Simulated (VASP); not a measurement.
Here is a VASP 6.6.1 calculation.

File INCAR:

```
  ALGO = Normal
  EDIFF = 1E-6
  ENCUT = 500
  GGA = PS
  GGA_COMPAT = False
  ISIF = 2
  ISMEAR = 0
  LASPH = True
  LCHARG = True
  LELF = True
  LREAL = False
  LVHAR = True
  LWAVE = False
  NBANDS = 16
  NELM = 120
  PREC = Accurate
  SIGMA = 0.01
```

Contents of KPOINTS:

```
k-points
0
Gamma
  8 8 8
```

The input POSCAR:

```
ZnS
1.0
    0.0000000000      2.6891196272      2.6653014361
    2.6891196272      0.0000000000      2.6653014361
    2.6891196272      2.6891196272      0.0000000000
Zn S
1 1
Direct
    0.0000000000      0.0000000000      0.0000000000
    0.2500000000      0.2500000000      0.2500000000
```

Potentials or basis: VASP PAW PBE potentials, release 64 (Zn, S).

Command:

```bash
$ cat potpaw_PBE.64/Zn/POTCAR potpaw_PBE.64/S/POTCAR > POTCAR
$ mpirun -np 1 vasp_std > vasp.out
```

Q: Estimate the band gap on the k mesh.

A: 2.06 eV.

Q: Estimate the pressure.

A: -0.1 GPa.

Stress tensor (GPa, compression positive):
```
-0.19  0.00  0.00
 0.00 -0.19  0.00
 0.00  0.00  0.18
```

Caveat: the PAW data sets were made with another functional, which shifts forces and pressure a little.

Time and hardware: the PBEsol single point behind this (2 atoms in its input) needed 13 s of wall time on one MPI rank of Intel Xeon 6975P-C (Granite Rapids). The host was shared with other jobs, which can slow a run.
